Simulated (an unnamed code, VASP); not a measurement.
## One calculation of SO2, two programs

INCAR

```
SYSTEM = SO2
PREC = Accurate
ENCUT = 520
EDIFF = 1E-7
ISMEAR = 0
SIGMA = 0.1
LREAL = .FALSE.
LASPH = .TRUE.
NELM = 80
ALGO = Normal
ISIF = 2
LWAVE = .FALSE.
LCHARG = .TRUE.
LDIPOL = .TRUE.
IDIPOL = 3
DIPOL = 0.5 0.5 0.585
GGA = PE
IVDW = 12
LELF = .TRUE.
LVHAR = .TRUE.
LVACPOTAV = .TRUE.
NBANDS = 16
```

KPOINTS

```
Automatic mesh
0
G
  4 4 1
  0 0 0
```

Contents of POSCAR:

```
SO2
1.0
    5.4313155572      0.0000000000      0.0000000000
   -2.7156577786      4.7036572485      0.0000000000
    0.0000000000      0.0000000000     24.7653505824
O S
2 1
Direct
    0.4153194440      0.9363129653      0.5830241422
    0.4153858220      0.4795549421      0.5829873319
    0.2096199365      0.6049725422      0.5887375272
```

Input for the unnamed code:

```yaml
crystal:
  lattice:
    - [5.4313155572, 0.0, 0.0]
    - [-2.7156577786, 4.7036572485, 0.0]
    - [0.0, 0.0, 24.7653505824]
  atoms:
    - { symbol: O, position: [0.415319444, 0.9363129653, 0.5830241422] }
    - { symbol: S, position: [0.2096199365, 0.6049725422, 0.5887375272] }
    - { symbol: O, position: [0.415385822, 0.4795549421, 0.5829873319] }
basis:
  ecutwfc: 420
kpoints:
  mp_grid: { grid: [4, 4, 1] }
hamiltonian:
  xc: pbe
  dispersion: d3bj
scf:
  occupations: { method: gaussian, width: 0.1 }
output:
  forces: true
  eigenvalues: true
  write_density: true
  volumetric_format: npy
efield:
  axis: 3
  dipole_correction: true
  ramp_width: 0.04
```

Alike in both runs: task single point; functional PBE; dispersion D3(BJ); k mesh 4 × 4 × 1; occupations gaussian, width 0.1 eV; no spin polarisation.

```csv
,VASP,unnamed code
version,VASP 6.6.1,unnamed code
potentials or method,"VASP PAW PBE potentials, release 64 (O, S)","scalar-relativistic, plane waves, PAW"
plane-wave cutoff (eV),520,420
valence electrons in the cell,18,18
```

```csv
,VASP,unnamed code,unnamed code less VASP
gap on the k mesh at the Fermi level (eV),1.74,1.77,+0.030
rms of the force components (eV/Å),3.318,3.314,-0.0038
```

Time and hardware:

- unnamed code: 2.7 s of wall time on 4 threads of an Arm Neoverse V1, started by `dft run input.yaml --threads 4 --pin off --max-ram 10240MiB --backend cpu --events-out ev --progress --plain --runs-dir out`.

Each time is that of a single run on a shared host, so it is rough. A run may also have computed things that aren't shown. The unnamed code was a development build.
